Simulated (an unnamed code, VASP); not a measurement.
Two plane-wave programs on Al36H

Contents of INCAR:

```
SYSTEM = Al36H
  ALGO = Normal
  DIPOL = 0.5 0.5 0.378
  EDIFF = 1E-6
  ENCUT = 520
  GGA = PE
  IDIPOL = 3
  ISIF = 2
  ISMEAR = 0
  IVDW = 12
  LASPH = .TRUE.
  LCHARG = .FALSE.
  LDIPOL = .TRUE.
  LREAL = Auto
  LWAVE = .FALSE.
  NBANDS = 78
  NELM = 100
  PREC = Accurate
  SIGMA = 0.1
```

The input KPOINTS:

```
k-points
0
G
  6 6 1
  0 0 0
```

POSCAR

```
Al36H
1.0
    5.6288445219      0.0000000000      0.0000000000
   -2.8144222609      4.8747223499      0.0000000000
    0.0000000000      0.0000000000     35.9073562080
Al H
36 1
Direct
    0.1666666667      0.3333333333      0.1113977865
    0.1666666667      0.8333333333      0.1113977865
    0.6666666667      0.3333333333      0.1113977865
    0.6666666667      0.8333333333      0.1113977865
    0.0000000000      0.0000000000      0.1757372983
    0.0000000000      0.5000000000      0.1757372983
    0.5000000000      0.0000000000      0.1757372983
    0.5000000000      0.5000000000      0.1757372983
    0.3333333333      0.1666666667      0.2400768102
    0.3333333333      0.6666666667      0.2400768102
    0.8333333333      0.1666666667      0.2400768102
    0.8333333333      0.6666666667      0.2400768102
    0.0000000000      0.0000000000      0.3044163221
    0.0000000000      0.5000000000      0.3044163221
    0.5000000000      0.0000000000      0.3044163221
    0.5000000000      0.5000000000      0.3044163221
    0.1666666667      0.3333333333      0.3682539347
    0.1666666667      0.8333333333      0.3682539347
    0.6666666667      0.3333333333      0.3682539347
    0.6666666667      0.8333333333      0.3682539347
    0.0000000000      0.0000000000      0.4320699059
    0.0000000000      0.5000000000      0.4320699059
    0.5000000000      0.0000000000      0.4320699059
    0.5000000000      0.5000000000      0.4320699059
    0.3333333333      0.1666666667      0.4967844642
    0.3333333333      0.6666666667      0.4967844642
    0.8333333333      0.1666666667      0.4967844642
    0.8333333333      0.6666666667      0.4967844642
    0.0000000000      0.0000000000      0.5611166564
    0.0000000000      0.5000000000      0.5611166564
    0.5000000000      0.0000000000      0.5611166564
    0.5000000000      0.5000000000      0.5611166564
    0.1666666667      0.3333333333      0.6268174153
    0.1666666667      0.8333333333      0.6268174153
    0.6666666667      0.3333333333      0.6268174153
    0.6666666667      0.8333333333      0.6268174153
    0.1666666667      0.3333333333      0.7131506998
```

Input for the unnamed code:

```yaml
crystal:
  lattice:
    - [5.6288445219, 0.0, 0.0]
    - [-2.8144222609, 4.8747223499, 0.0]
    - [0.0, 0.0, 35.907356208]
  atoms:
    - { symbol: Al, position: [0.1666666667, 0.3333333333, 0.1113977865] }
    - { symbol: Al, position: [0.1666666667, 0.8333333333, 0.1113977865] }
    - { symbol: Al, position: [0.6666666667, 0.3333333333, 0.1113977865] }
    - { symbol: Al, position: [0.6666666667, 0.8333333333, 0.1113977865] }
    - { symbol: Al, position: [0.0, 0.0, 0.1757372983] }
    - { symbol: Al, position: [0.0, 0.5, 0.1757372983] }
    - { symbol: Al, position: [0.5, 0.0, 0.1757372983] }
    - { symbol: Al, position: [0.5, 0.5, 0.1757372983] }
    - { symbol: Al, position: [0.3333333333, 0.1666666667, 0.2400768102] }
    - { symbol: Al, position: [0.3333333333, 0.6666666667, 0.2400768102] }
    - { symbol: Al, position: [0.8333333333, 0.1666666667, 0.2400768102] }
    - { symbol: Al, position: [0.8333333333, 0.6666666667, 0.2400768102] }
    - { symbol: Al, position: [0.0, 0.0, 0.3044163221] }
    - { symbol: Al, position: [0.0, 0.5, 0.3044163221] }
    - { symbol: Al, position: [0.5, 0.0, 0.3044163221] }
    - { symbol: Al, position: [0.5, 0.5, 0.3044163221] }
    - { symbol: Al, position: [0.1666666667, 0.3333333333, 0.3682539347] }
    - { symbol: Al, position: [0.1666666667, 0.8333333333, 0.3682539347] }
    - { symbol: Al, position: [0.6666666667, 0.3333333333, 0.3682539347] }
    - { symbol: Al, position: [0.6666666667, 0.8333333333, 0.3682539347] }
    - { symbol: Al, position: [0.0, 0.0, 0.4320699059] }
    - { symbol: Al, position: [0.0, 0.5, 0.4320699059] }
    - { symbol: Al, position: [0.5, 0.0, 0.4320699059] }
    - { symbol: Al, position: [0.5, 0.5, 0.4320699059] }
    - { symbol: Al, position: [0.3333333333, 0.1666666667, 0.4967844642] }
    - { symbol: Al, position: [0.3333333333, 0.6666666667, 0.4967844642] }
    - { symbol: Al, position: [0.8333333333, 0.1666666667, 0.4967844642] }
    - { symbol: Al, position: [0.8333333333, 0.6666666667, 0.4967844642] }
    - { symbol: Al, position: [0.0, 0.0, 0.5611166564] }
    - { symbol: Al, position: [0.0, 0.5, 0.5611166564] }
    - { symbol: Al, position: [0.5, 0.0, 0.5611166564] }
    - { symbol: Al, position: [0.5, 0.5, 0.5611166564] }
    - { symbol: Al, position: [0.1666666667, 0.3333333333, 0.6268174153] }
    - { symbol: Al, position: [0.1666666667, 0.8333333333, 0.6268174153] }
    - { symbol: Al, position: [0.6666666667, 0.3333333333, 0.6268174153] }
    - { symbol: Al, position: [0.6666666667, 0.8333333333, 0.6268174153] }
    - { symbol: H, position: [0.1666666667, 0.3333333333, 0.7131506998] }
basis:
  ecutwfc: 420
kpoints:
  mp_grid: { grid: [6, 6, 1] }
hamiltonian:
  xc: pbe
  pseudopotentials: { kind: paw, paw: { folder: soft_1 } }
  dispersion: d3bj
scf:
  occupations: { method: gaussian, width: 0.1 }
output:
  forces: true
  eigenvalues: true
efield:
  axis: 3
  dipole_correction: true
  ramp_width: 0.04
```

Alike in both runs: task single point; functional PBE; dispersion D3(BJ); k mesh 6 × 6 × 1; occupations gaussian, width 0.1 eV; no spin polarisation.

|  | VASP | unnamed code |
| --- | --- | --- |
| version | VASP 6.6.1 | unnamed code |
| potentials or method | VASP PAW PBE potentials, release 64 (Al, H) | scalar-relativistic, plane waves, PAW |
| plane-wave cutoff (eV) | 520 | 420 |
| valence electrons in the cell | 109 | 109 |

|  | VASP | unnamed code | unnamed code less VASP |
| --- | --- | --- | --- |
| gap on the k mesh at the Fermi level (eV) | none | none | - |
| rms of the force components (eV/Å) | 0.131 | 0.131 | 0.0000 |

Atom by atom the forces differ by 0.001 eV/Å (rms over components). A gap of «none» marks a metal or a gap that the smearing closes.

Cost of the runs:

- unnamed code: 32 s of wall time on 2 threads of an Intel Xeon Platinum 8259CL (Skylake/Cascade Lake), started by `dft run input.yaml --threads 2 --pin off --max-ram 6144MiB --backend cpu --events-out ev --progress --plain --runs-dir out`.

Each run was timed once on a host shared with other jobs, which can slow it. A run may also have computed things that aren't shown. The unnamed code was a development build. These times show the scale of the cost.
